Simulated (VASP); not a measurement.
# BiTe (R-3m) in VASP: notebook

BiTe is run at these levels: PBEsol; tasks: single point.

Everything below comes from runs of VASP 6.6.1. Logs are shortened: lines on timing, memory, paths and dates and some standing lists are left out, and cuts for length are marked.

## Step 1: The cell of the first run

It takes space group R-3m (No. 166, trigonal). Conventional cell: a = 4.940 Å, b = 4.940 Å, c = 10.147 Å, α = 90.00°, β = 90.00°, γ = 120.00°. Within 4.5 Å of Bi (site symmetry -3m) lie 6 Te at 3.32 Å and 6 Bi at 4.42 Å. Within 4.5 Å of Te (site symmetry -3m) lie 6 Bi at 3.32 Å and 6 Te at 4.42 Å.

## Step 2: Single point, PBEsol

File INCAR:

```
PREC = Accurate ; ENCUT = 500
EDIFF = 1E-6 ; ISMEAR = -1
SIGMA = 0.15 ; LREAL = F
LASPH = T ; NELM = 120
ALGO = Normal ; ISIF = 2
LWAVE = F ; LCHARG = F
GGA = PS ; NBANDS = 18
GGA_COMPAT = F
```

File KPOINTS:

```
regular mesh
0
Gamma
  8 8 8
```

File POSCAR:

```
BiTe
1.0
    2.4702241418      1.4261844550      3.3823534589
   -2.4702241418      1.4261844550      3.3823534589
    0.0000000000     -2.8523689100      3.3823534589
Bi Te
1 1
Direct
    0.5000000000      0.5000000000      0.5000000000
    0.0000000000      0.0000000000      0.0000000000
```

Potentials or basis: VASP PAW PBE potentials, release 64 (Bi_d, Te).

On the command line:

```bash
$ cat potpaw_PBE.64/Bi_d/POTCAR potpaw_PBE.64/Te/POTCAR > POTCAR
$ mpirun -np 1 vasp_std > vasp.out
```

OUTCAR:

```text
PREC = Accurate
   ENCUT = 500
   EDIFF = 1E-6
   ISMEAR = -1
   LREAL = F
   LASPH = T
   NELM = 120
   ISIF = 2
   GGA = PS

 ion  position               nearest neighbor table
   1  0.500  0.500  0.500-   2 3.32   2 3.32   2 3.32   2 3.32   2 3.32   2 3.32
   2  0.000  0.000  0.000-   1 3.32   1 3.32   1 3.32   1 3.32   1 3.32   1 3.32

  LATTYP: Found a trigonal (rhomboedric) cell.
 ALAT       =     4.4245140221
 COS(alpha) =     0.3765931533

  Lattice vectors:

 A1 = (   2.4702241418,   1.4261844550,   3.3823534589)
 A2 = (  -2.4702241418,   1.4261844550,   3.3823534589)
 A3 = (   0.0000000000,  -2.8523689100,   3.3823534589)

Analysis of symmetry for initial positions (statically):
=====================================================================
 Subroutine PRICEL returns:
 Original cell was already a primitive cell.

 Routine SETGRP: Setting up the symmetry group for a
 trigonal (rhombohedral) supercell.

 Subroutine GETGRP returns: Found 12 space group operations
 (whereof 12 operations were pure point group operations)
 out of a pool of 12 trial point group operations.

The static configuration has the point symmetry D_3d.

Analysis of symmetry for dynamics (positions and initial velocities):
=====================================================================
 Subroutine PRICEL returns:
 Original cell was already a primitive cell.

 Routine SETGRP: Setting up the symmetry group for a
 trigonal (rhombohedral) supercell.

 Subroutine GETGRP returns: Found 12 space group operations
 (whereof 12 operations were pure point group operations)
 out of a pool of 12 trial point group operations.

The dynamic configuration has the point symmetry D_3d.

 Subroutine INISYM returns: Found 12 space group operations
 (whereof 12 operations are pure point group operations),
 and found     1 'primitive' translations

----------------------------------------------------------------------------------------

                                     Primitive cell

  volume of cell :      71.4961

  direct lattice vectors                    reciprocal lattice vectors
     2.470224142  1.426184455  3.382353459     0.202410782  0.116861929  0.098550710
    -2.470224142  1.426184455  3.382353459    -0.202410782  0.116861929  0.098550710
     0.000000000 -2.852368910  3.382353459     0.000000000 -0.233723858  0.098550710

  length of vectors
     4.424514022  4.424514022  4.424513908     0.253651488  0.253651488  0.253651502

  position of ions in fractional coordinates (direct lattice)
     0.500000000  0.500000000  0.500000000
     0.000000000  0.000000000  0.000000000

  ion indices of the primitive-cell ions
   primitive index   ion index
                 1           1
                 2           2

----------------------------------------------------------------------------------------

 KPOINTS: regular mesh

Automatic generation of k-mesh.
 Grid dimensions read from file:
 generate k-points for:    8    8    8

 Generating k-lattice:

  Cartesian coordinates                     Fractional coordinates (reciprocal lattice)
     0.025301348  0.014607741  0.012318839     0.125000000  0.000000000 -0.000000000
    -0.025301348  0.014607741  0.012318839     0.000000000  0.125000000 -0.000000000
     0.000000000 -0.029215482  0.012318839    -0.000000000 -0.000000000  0.125000000

  Length of vectors
     0.031706436  0.031706436  0.031706438

  Shift w.r.t. Gamma in fractional coordinates (k-lattice)
     0.000000000  0.000000000  0.000000000

 Subroutine IBZKPT returns following result:
 ===========================================

 Found     65 irreducible k-points:

 Following reciprocal coordinates:
            Coordinates               Weight
  0.000000  0.000000  0.000000      1.000000
  0.125000  0.000000  0.000000      6.000000
  0.250000  0.000000  0.000000      6.000000
  0.375000  0.000000  0.000000      6.000000
  0.500000  0.000000  0.000000      3.000000
  0.125000  0.125000  0.000000      6.000000
[... 16 lines left out ...]
  0.250000  0.125000  0.125000      6.000000
  0.375000  0.125000  0.125000      6.000000
 [... further k-points ...]
   k-points           NKPTS =     65   k-points in BZ     NKDIM =     65   number of bands    NBANDS=     18
   number of dos      NEDOS =    301   number of ions     NIONS =      2
   total plane-waves  NPLWV =  32768
   dimension x,y,z NGX =    32 NGY =   32 NGZ =   32
   dimension x,y,z NGXF=    64 NGYF=   64 NGZF=   64
   ions per type =               1   1
   NGX,Y,Z   is equivalent  to a cutoff of  12.02, 12.02, 12.02 a.u.
   NGXF,Y,Z  is equivalent  to a cutoff of  24.05, 24.05, 24.05 a.u.
 SYSTEM =  unknown system
   PREC   = accura    normal or accurate (medium, high low for compatibility)
   ISTART =      0    job   : 0-new  1-cont  2-samecut
   ICHARG =      2    charge: 1-file 2-atom 10-const
   ISPIN  =      1    spin polarized calculation?
   LNONCOLLINEAR =      F non collinear calculations
   LSORBIT =      F    spin-orbit coupling
   LASPH  =      T    aspherical Exc in radial PAW
   ENCUT  =  500.0 eV  36.75 Ry    6.06 a.u.   8.07  8.07  8.07*2*pi/ulx,y,z
   NELM   =    120;   NELMIN=  2; NELMDL= -5     # of ELM steps
   EDIFF  = 0.1E-05   stopping-criterion for ELM
   LREAL  =      F    real-space projection
   EDIFFG = 0.1E-04   stopping-criterion for IOM
   NSW    =      0    number of steps for IOM
   IBRION =     -1    ionic relax: 0-MD 1-quasi-New 2-CG
   NFREE  =      0    steps in history (QN), initial steepest desc. (CG)
   ISIF   =      2    stress and relaxation
   ISYM   =      2    0-nonsym 1-usesym 2-fastsym
   POTIM  = 0.5000    time-step for ionic-motion
   TEBEG  =    0.0;   TEEND  =   0.0 temperature during run
   PSTRESS=    0.0 pullay stress
   NELECT =      21.0000    total number of electrons
   NUPDOWN=      -1.0000    fix difference up-down
   EMIN   =  10.00;   EMAX   =-10.00  energy-range for DOS
   EFERMI =   0.00;   METHOD = LEGACY
   ISMEAR =    -1;   SIGMA  =   0.15  broadening in eV -4-tet -1-fermi 0-gaus
   EFERMI_NEDOS =   21; number of points for ismear=-14 and -15
   IALGO  =     38    algorithm
   IMIX   =      4    mixing-type and parameters
     AMIX     =   0.40;   BMIX     =  1.00
     AMIX_MAG =   1.60;   BMIX_MAG =  1.00
  volume/ion in A,a.u.               =      35.75       241.24
  Fermi-wavevector in a.u.,A,eV,Ry     =   1.088230  2.056456 16.112610  1.184243
  Thomas-Fermi vector in A             =   2.224406
   LORBIT       =      0    0 simple, 1 ext, 2 COOP (PROOUT), +10 PAW based schemes
   GGA     = PS    functional components
   LHFCALC =     F    Hartree Fock is set to
   AEXX    =    0.0000 exact exchange contribution
   IVDW    =     0    specifies the selected vdW correction
   LEPSILON=     F    determine dielectric tensor
   LRPA    =     F    only Hartree local field effects (RPA)
 non-spin polarized calculation
  energy-cutoff  :      500.00
  volume of cell :       71.50
 maximum number of plane-waves:      1830
   NGX = 17   NGY = 17   NGZ = 17

 number of electron      20.9999996 magnetization

 Free energy of the ion-electron system (eV)
  ---------------------------------------------------
  ext. energy  EPLUGINS =         0.00000000
  ---------------------------------------------------
  free energy    TOTEN  =        -7.94285624 eV

  energy without entropy =       -7.84712731  energy(sigma->0) =       -7.89499177

 E-fermi :   5.8067     XC(G=0):  -9.3756

 val. band max:        5.7892370904   @ k =   0.3750   0.1250   0.0000
 cond. band min:       5.8265103794   @ k =   0.5000   0.1250   0.0000
 fundamental gap:      0.0372732890
 Fermi energy:         5.8067373617

 k-point     1 :       0.0000    0.0000    0.0000
  band No.  band energies     occupation
      1     -17.2876      2.00000
      2     -17.2876      2.00000
      3     -17.2784      2.00000
      4     -17.2784      2.00000
      5     -17.2684      2.00000
      6      -7.2812      2.00000
[... 10 lines left out ...]
     17      12.4295      0.00000
     18      12.6581      0.00000

 k-point     2 :       0.1250    0.0000    0.0000
  band No.  band energies     occupation
      1     -17.2873      2.00000
      2     -17.2872      2.00000
      3     -17.2791      2.00000
      4     -17.2777      2.00000
      5     -17.2681      2.00000
      6      -7.1581      2.00000
[... 10 lines left out ...]
     17      12.4814      0.00000
     18      13.2146      0.00000

 k-point     3 :       0.2500    0.0000    0.0000
  band No.  band energies     occupation
      1     -17.2871      2.00000
      2     -17.2866      2.00000
      3     -17.2806      2.00000
      4     -17.2760      2.00000
      5     -17.2672      2.00000
      6      -6.7943      2.00000
[... 10 lines left out ...]
     17      13.8861      0.00000
     18      14.6644      0.00000

 k-point     4 :       0.3750    0.0000    0.0000
  band No.  band energies     occupation
      1     -17.2872      2.00000
      2     -17.2861      2.00000
      3     -17.2818      2.00000
      4     -17.2748      2.00000
      5     -17.2655      2.00000
      6      -6.2087      2.00000
[... 375 lines left out ...]
      4     -17.2775      2.00000
      5     -17.2686      2.00000
      6      -7.1273      2.00000
[... 10 lines left out ...]
     17      12.8430      0.00000
     18      13.6452      0.00000

 k-point    23 :       0.2500    0.1250    0.1250
  band No.  band energies     occupation
      1     -17.2877      2.00000
      2     -17.2873      2.00000
      3     -17.2786      2.00000
      4     -17.2750      2.00000
      5     -17.2682      2.00000
      6      -6.9073      2.00000
[... 10 lines left out ...]
     17      12.7790      0.00000
     18      14.8277      0.00000

 k-point    24 :       0.3750    0.1250    0.1250
  band No.  band energies     occupation
      1     -17.2875      2.00000
      2     -17.2874      2.00000
      3     -17.2797      2.00000
      4     -17.2737      2.00000
      5     -17.2665      2.00000
      6      -6.4632      2.00000
[... 10 lines left out ...]
     17      14.1318      0.00000
     18      16.0816      0.00000

 [... further k-points ...]

------------------------ aborting loop because EDIFF is reached ----------------------------------------

  FORCE on cell =-STRESS in cart. coord.  units (eV):
  Direction    XX          YY          ZZ          XY          YZ          ZX
  --------------------------------------------------------------------------------------
  -------------------------------------------------------------------------------------
  Total       -2.2543772     -2.2543768     -1.6703369      0.0000000     -0.0000000      0.0000000
  in kB      -50.5190142    -50.5190058    -37.4310810      0.0000000     -0.0000000      0.0000000
  external PRESSURE =     -46.1563670 kB  Pullay stress =       0.0000000 kB

 VOLUME and BASIS-vectors are now :
 -----------------------------------------------------------------------------
  energy-cutoff  :      500.00
  volume of cell :       71.50
      direct lattice vectors                 reciprocal lattice vectors
     2.470224142  1.426184455  3.382353459     0.202410782  0.116861929  0.098550710
    -2.470224142  1.426184455  3.382353459    -0.202410782  0.116861929  0.098550710
     0.000000000 -2.852368910  3.382353459     0.000000000 -0.233723858  0.098550710

 POSITION                                       TOTAL-FORCE (eV/Angst)
 -----------------------------------------------------------------------------------
      0.00000      0.00000      5.07353         0.000000      0.000000      0.000000
      0.00000      0.00000      0.00000         0.000000     -0.000000     -0.000000
 -----------------------------------------------------------------------------------
    total drift:                               -0.000000      0.000000     -0.000000

  FREE ENERGIE OF THE ION-ELECTRON SYSTEM (eV)
  ---------------------------------------------------
  free  energy   TOTEN  =        -7.9428562368 eV

  energy  without entropy=       -7.8471273052  energy(sigma->0) =       -7.89499177
```

It took 71 s on 1 thread of Intel Xeon 8481C, shared host; peak memory 0.23 GiB.

What came out:

| Quantity | Value |
| --- | --- |
| Free energy | -7.9429 eV |
| Pressure | -4.6 GPa |
| Band gap on the k mesh | zero (an odd number of electrons rules out a gap without spin polarisation) |

Levels at points of the mesh, in eV from the Fermi level:
```
           k point  band 8  band 9  band 10  band 11  band 12  band 13
(0.00, 0.00, 0.00)   -2.70   -2.70    -1.48     1.77     2.37     2.37
(0.50, 0.00, 0.00)   -1.74   -1.71    -1.01    -0.93    -0.51     0.29
(0.50, 0.50, 0.00)   -5.21   -4.17    -3.05     2.56     2.86     3.35
(0.50, 0.50, 0.50)   -2.17   -2.17    -2.13    -1.47    -1.12    -1.12
```

Caveat: the cell stands under tension; the PAW data sets were made with another functional, which shifts forces and pressure a little; spin-orbit coupling is left out, which moves the levels of the heavy elements; an odd number of electrons without spin polarisation forces a metal; a magnetic or distorted state may lie lower.

## Step 3: Single point, PBEsol

This run uses another cell than the first one, of 34.40 Å³/atom.

File INCAR:

```
PREC = Accurate
ENCUT = 500
EDIFF = 1E-6
ISMEAR = -1
SIGMA = 0.15
LREAL = False
LASPH = True
NELM = 120
ALGO = Normal
ISIF = 2
LWAVE = False
LCHARG = False
GGA = PS
NBANDS = 18
GGA_COMPAT = False
```

File KPOINTS:

```
Automatic mesh
0
Gamma
  8 8 8
```

File POSCAR:

```
BiTe
1.0
    2.4387528914      1.4080145216      3.3392614614
   -2.4387528914      1.4080145216      3.3392614614
    0.0000000000     -2.8160290432      3.3392614614
Bi Te
1 1
Direct
    0.5000000000      0.5000000000      0.5000000000
    0.0000000000      0.0000000000      0.0000000000
```

Potentials or basis: VASP PAW PBE potentials, release 64 (Bi_d, Te).

On the command line:

```bash
$ cat potpaw_PBE.64/Bi_d/POTCAR potpaw_PBE.64/Te/POTCAR > POTCAR
$ mpirun -np 1 vasp_std > vasp.out
```

Run time: 71 s. Hardware: 1 thread of Intel Xeon (Emerald Rapids), shared host; peak memory 0.22 GiB.

It converged, with:

| Quantity | Value |
| --- | --- |
| Free energy | -8.0087 eV |
| Pressure | -3.2 GPa |
| Band gap on the k mesh | zero (an odd number of electrons rules out a gap without spin polarisation) |

Stress tensor (GPa, compression positive):
```
-3.53  0.00  0.00
 0.00 -3.53  0.00
 0.00  0.00 -2.66
```

Levels at points of the mesh, in eV from the Fermi level:
```tsv
k point	band 6	band 7	band 8	band 9	band 10	band 11	band 12	band 13	band 14	band 15
(0.00, 0.00, 0.00)	-13.34	-8.34	-2.82	-2.82	-1.54	1.85	2.47	2.47	4.09	4.09
(0.50, 0.00, 0.00)	-11.48	-11.28	-1.79	-1.78	-1.01	-0.96	-0.57	0.31	6.67	6.79
(0.50, 0.50, 0.00)	-11.61	-9.96	-5.47	-4.37	-3.20	2.43	3.00	3.51	4.46	8.19
(0.50, 0.50, 0.50)	-11.15	-10.89	-2.27	-2.27	-2.19	-1.54	-1.21	-1.21	7.86	8.43
```

Caveat: the cell stands under tension; the PAW data sets were made with another functional, which shifts forces and pressure a little; spin-orbit coupling is left out, which moves the levels of the heavy elements; an odd number of electrons without spin polarisation forces a metal; a magnetic or distorted state may lie lower.

## Step 4: Single point, PBEsol

This run uses another cell than the first one, of 33.05 Å³/atom.

File INCAR:

```
SYSTEM = BiTe
PREC     = Accurate       ! precision mode
ENCUT    = 500            ! plane-wave cutoff, eV
EDIFF    = 1E-6           ! SCF threshold, eV
ISMEAR   = -1             ! smearing method
SIGMA    = 0.15           ! smearing width, eV
LREAL    = .FALSE.        ! projectors in reciprocal space
LASPH    = .TRUE.         ! aspherical terms in the spheres
NELM     = 120            ! most SCF steps
ALGO     = Normal         ! electronic algorithm
ISIF     = 2              ! what is computed and relaxed
LWAVE    = .FALSE.        ! write WAVECAR
LCHARG   = .FALSE.        ! write CHGCAR
GGA      = PS             ! functional
NBANDS   = 18             ! bands
GGA_COMPAT= .FALSE.
```

File KPOINTS:

```
Automatic mesh
0
G
  8 8 8
  0 0 0
```

File POSCAR:

```
BiTe
1.0
    2.4064477248      1.3893631265      3.2950276245
   -2.4064477248      1.3893631265      3.2950276245
    0.0000000000     -2.7787262531      3.2950276245
Bi Te
1 1
Direct
    0.5000000000      0.5000000000      0.5000000000
    0.0000000000      0.0000000000      0.0000000000
```

On the command line:

```bash
$ cat potpaw_PBE.64/Bi_d/POTCAR potpaw_PBE.64/Te/POTCAR > POTCAR
$ mpirun -np 1 vasp_std > vasp.out
```

Wall time 27 s (1 thread of Intel Xeon 8481C, shared host); peak memory 0.22 GiB.

It converged, with:

```
Free energy            : -8.0484 eV
Pressure               : -1.5 GPa
Band gap on the k mesh : zero (an odd number of electrons rules out a gap without spin polarisation)
```

Stress tensor (GPa, compression positive):
```
-1.60  0.00  0.00
 0.00 -1.60  0.00
 0.00  0.00 -1.29
```

Levels at points of the mesh, in eV from the Fermi level:
```
           k point  band 7  band 8  band 9  band 10  band 11  band 12  band 13  band 14
(0.00, 0.00, 0.00)   -8.21   -2.95   -2.95    -1.61     1.94     2.56     2.56     4.00
(0.50, 0.00, 0.00)  -11.42   -1.87   -1.83    -1.00    -0.99    -0.63     0.32     6.68
(0.50, 0.50, 0.00)   -9.97   -5.74   -4.58    -3.36     2.30     3.16     3.69     4.73
(0.50, 0.50, 0.50)  -10.99   -2.39   -2.39    -2.26    -1.62    -1.31    -1.31     8.00
```

Caveat: the PAW data sets were made with another functional, which shifts forces and pressure a little; spin-orbit coupling is left out, which moves the levels of the heavy elements; an odd number of electrons without spin polarisation forces a metal; a magnetic or distorted state may lie lower.

(Part 1 of 2 ends here.)

The gap in the log of VASP goes by the Fermi energy; the results here count the filled bands.